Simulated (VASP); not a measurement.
# Ti in VASP: single point with PBE+D3(BJ)

Aim: the single point of Ti with PBE+D3(BJ).

Program: VASP 6.6.1. These are calculated values, not measurements. Logs are shortened: lines on timing, memory, paths and dates and some standing lists are left out, and cuts for length are marked.

## Step 1: The cell of the first run

The cell holds a slab with vacuum, 4 atoms: a = 2.886 Å, b = 2.886 Å, c = 28.836 Å, α = 90.00°, β = 90.00°, γ = 120.00°.

## Step 2: Single point, PBE+D3(BJ)

INCAR

```
SYSTEM = Ti
  ALGO = Normal
  DIPOL = 0.5 0.5 0.325
  EDIFF = 1E-6
  ENCUT = 400
  GGA = PE
  GGA_COMPAT = .FALSE.
  IDIPOL = 3
  ISIF = 2
  ISMEAR = 1
  IVDW = 12
  LASPH = .TRUE.
  LCHARG = .FALSE.
  LDIPOL = .TRUE.
  LREAL = .FALSE.
  LWAVE = .FALSE.
  NBANDS = 32
  NELM = 120
  NELMDL = -8
  PREC = Accurate
  SIGMA = 0.1
```

KPOINTS

```
k-points
0
G
  15 15 1
  0 0 0
```

POSCAR

```
Ti
1.0
    2.8856570693      0.0000000000      0.0000000000
   -1.4428285347      2.4990523286      0.0000000000
    0.0000000000      0.0000000000     28.8358516384
Ti
4
Direct
    0.3333333333      0.6666666667      0.2080743123
    0.6666666667      0.3333333333      0.2831321019
    0.3333333333      0.6666666667      0.3654920087
    0.6666666667      0.3333333333      0.4420608218
```

Potentials or basis: VASP PAW PBE potentials, release 64 (Ti_sv).

Run with:

```bash
$ cat potpaw_PBE.64/Ti_sv/POTCAR > POTCAR
$ mpirun -np 1 vasp_std > vasp.out
```

OUTCAR:

```text
SYSTEM = Ti
   EDIFF = 1E-6
   ENCUT = 400
   GGA = PE
   ISIF = 2
   ISMEAR = 1
   IVDW = 12
   LASPH = .TRUE.
   LREAL = .FALSE.
   NELM = 120
   NELMDL = -8
   PREC = Accurate
 IVDW          = 12

 ion  position               nearest neighbor table
   1  0.333  0.667  0.208-   2 2.73   2 2.73   2 2.73
   2  0.667  0.333  0.283-   1 2.73   1 2.73   1 2.73   3 2.90   3 2.90   3 2.90
   3  0.333  0.667  0.365-   4 2.77   4 2.77   4 2.77   2 2.90   2 2.90   2 2.90
   4  0.667  0.333  0.442-   3 2.77   3 2.77   3 2.77

  LATTYP: Found a hexagonal cell.
 ALAT       =     2.8856570693
 C/A-ratio  =     9.9928199872

  Lattice vectors:

 A1 = (   2.8856570693,   0.0000000000,   0.0000000000)
 A2 = (  -1.4428285347,   2.4990523286,   0.0000000000)
 A3 = (   0.0000000000,   0.0000000000,  28.8358516384)

Analysis of symmetry for initial positions (statically):
=====================================================================
 Subroutine PRICEL returns:
 Original cell was already a primitive cell.

 Routine SETGRP: Setting up the symmetry group for a
 hexagonal supercell.

 Subroutine GETGRP returns: Found  6 space group operations
 (whereof  6 operations were pure point group operations)
 out of a pool of 24 trial point group operations.

The static configuration has the point symmetry C_3v.

Analysis of symmetry for dynamics (positions and initial velocities):
=====================================================================
 Subroutine PRICEL returns:
 Original cell was already a primitive cell.

 Routine SETGRP: Setting up the symmetry group for a
 hexagonal supercell.

 Subroutine GETGRP returns: Found  6 space group operations
 (whereof  6 operations were pure point group operations)
 out of a pool of 24 trial point group operations.

The dynamic configuration has the point symmetry C_3v.

 Subroutine INISYM returns: Found  6 space group operations
 (whereof  6 operations are pure point group operations),
 and found     1 'primitive' translations

----------------------------------------------------------------------------------------

                                     Primitive cell

  volume of cell :     207.9471

  direct lattice vectors                    reciprocal lattice vectors
     2.885657069  0.000000000  0.000000000     0.346541525  0.200075842  0.000000000
    -1.442828535  2.499052329  0.000000000     0.000000000  0.400151685  0.000000000
[... 97 lines left out ...]
   POTIM  = 0.5000    time-step for ionic-motion
   TEBEG  =    0.0;   TEEND  =   0.0 temperature during run
   PSTRESS=    0.0 pullay stress
   NELECT =      48.0000    total number of electrons
   NUPDOWN=      -1.0000    fix difference up-down
   EMIN   =  10.00;   EMAX   =-10.00  energy-range for DOS
   EFERMI =   0.00;   METHOD = LEGACY
   ISMEAR =     1;   SIGMA  =   0.10  broadening in eV -4-tet -1-fermi 0-gaus
   EFERMI_NEDOS =   21; number of points for ismear=-14 and -15
   IALGO  =     38    algorithm
   IMIX   =      4    mixing-type and parameters
     AMIX     =   0.40;   BMIX     =  1.00
     AMIX_MAG =   1.60;   BMIX_MAG =  1.00
  volume/ion in A,a.u.               =      51.99       350.82
  Fermi-wavevector in a.u.,A,eV,Ry     =   1.004240  1.897739 13.721455  1.008498
  Thomas-Fermi vector in A             =   2.136843
   LORBIT       =      0    0 simple, 1 ext, 2 COOP (PROOUT), +10 PAW based schemes
   GGA     = PE    functional components
   LHFCALC =     F    Hartree Fock is set to
   AEXX    =    0.0000 exact exchange contribution
   IVDW    =    12    specifies the selected vdW correction
   LEPSILON=     F    determine dielectric tensor
   LRPA    =     F    only Hartree local field effects (RPA)
 non-spin polarized calculation
 Methfessel and Paxton  Order N= 1 SIGMA  =   0.10
  energy-cutoff  :      400.00
  volume of cell :      207.95
 maximum number of plane-waves:      3803
 NGX is ok and might be reduce to    20

 dipolmoment           0.000000      0.000000     -0.005208 electrons x Angstroem

 number of electron      48.0000010 magnetization

 dipolmoment           0.000000      0.000000      0.001312 electrons x Angstroem

 Free energy of the ion-electron system (eV)
  ---------------------------------------------------
  ext. energy  EPLUGINS =         0.00000000
  ---------------------------------------------------
  free energy    TOTEN  =       -29.45819564 eV

  energy without entropy =      -29.45850876  energy(sigma->0) =      -29.45830001

 E-fermi :  -0.1526     XC(G=0):  -4.4789

 val. band max:       -0.1636493060   @ k =   0.2667  -0.0000   0.0000
 cond. band min:      -0.1516036871   @ k =   0.3333  -0.0000   0.0000
 fundamental gap:      0.0120456188
 Fermi energy:        -0.1526159567

 k-point     1 :       0.0000    0.0000    0.0000
  band No.  band energies     occupation
      1     -57.0150      2.00000
      2     -56.9940      2.00000
      3     -56.7928      2.00000
      4     -56.7270      2.00000
      5     -33.5560      2.00000
      6     -33.4620      2.00000
[... 829 lines left out ...]
     31       2.0469      0.00000
     32       2.6582      0.00000

 [... further k-points ...]

------------------------ aborting loop because EDIFF is reached ----------------------------------------

 vacuum level on the upper side and lower side of the slab       (xc-potential included)         0.011        -0.021

 Edisp (eV)   -1.88205

 E8    (eV) :    -0.9257

  FORCE on cell =-STRESS in cart. coord.  units (eV):
  Direction    XX          YY          ZZ          XY          YZ          ZX
  --------------------------------------------------------------------------------------
  -------------------------------------------------------------------------------------
  Total      -0.90933    -0.90933    -0.90807     0.00000     0.00000     0.00000
  in kB      -7.00617    -7.00617    -6.99647     0.00000     0.00000     0.00000
  external pressure =       -7.00 kB  Pullay stress =        0.00 kB

 VOLUME and BASIS-vectors are now :
 -----------------------------------------------------------------------------
  energy-cutoff  :      400.00
  volume of cell :      207.95
      direct lattice vectors                 reciprocal lattice vectors
     2.885657069  0.000000000  0.000000000     0.346541525  0.200075842  0.000000000
    -1.442828535  2.499052329  0.000000000     0.000000000  0.400151685  0.000000000
     0.000000000  0.000000000 28.835851638     0.000000000  0.000000000  0.034679052

 POSITION                                       TOTAL-FORCE (eV/Angst)
 -----------------------------------------------------------------------------------
     -0.00000      1.66603      6.00000        -0.000000      0.000000      0.011690
      1.44283      0.83302      8.16436         0.000000     -0.000000     -0.033652
     -0.00000      1.66603     10.53927         0.000000      0.000000      0.251042
      1.44283      0.83302     12.74720         0.000000     -0.000000     -0.229080
 -----------------------------------------------------------------------------------
    total drift:                                0.000000      0.000000     -0.001826

  FREE ENERGIE OF THE ION-ELECTRON SYSTEM (eV)
  ---------------------------------------------------
  free  energy   TOTEN  =       -31.3402501527 eV

  energy  without entropy=      -31.3405632736  energy(sigma->0) =      -31.34035453

 vacuum level on the upper side and lower side of the slab         4.394         4.361
```

stdout:

```text
POSCAR found type information on POSCAR Ti
 POSCAR found :  1 types and       4 ions
 scaLAPACK will be used
 LDA part: xc-table for (Slater+PW92), standard interpolation
 POSCAR, INCAR and KPOINTS ok, starting setup
 FFT: planning ... GRIDC
 FFT: planning ... GRID_SOFT
 FFT: planning ... GRID
 WAVECAR not read
 entering main loop
```

Run time: 4.7 min. Hardware: 1 thread of Intel Xeon (Emerald Rapids), shared host; peak memory 0.31 GiB.

Results:

```yaml
Free_energy: -31.3403 eV
Largest_force: 0.251 eV/Å
Band_gap_on_the_k_mesh: zero (bands 24 and 25 overlap by 1.18 eV)
Dispersion_energy_per_atom: -0.471 eV
```

Forces on the atoms (eV/Å):
```
Ti   0.000  0.000  0.012
Ti   0.000  0.000 -0.034
Ti   0.000  0.000  0.251
Ti   0.000  0.000 -0.229
```
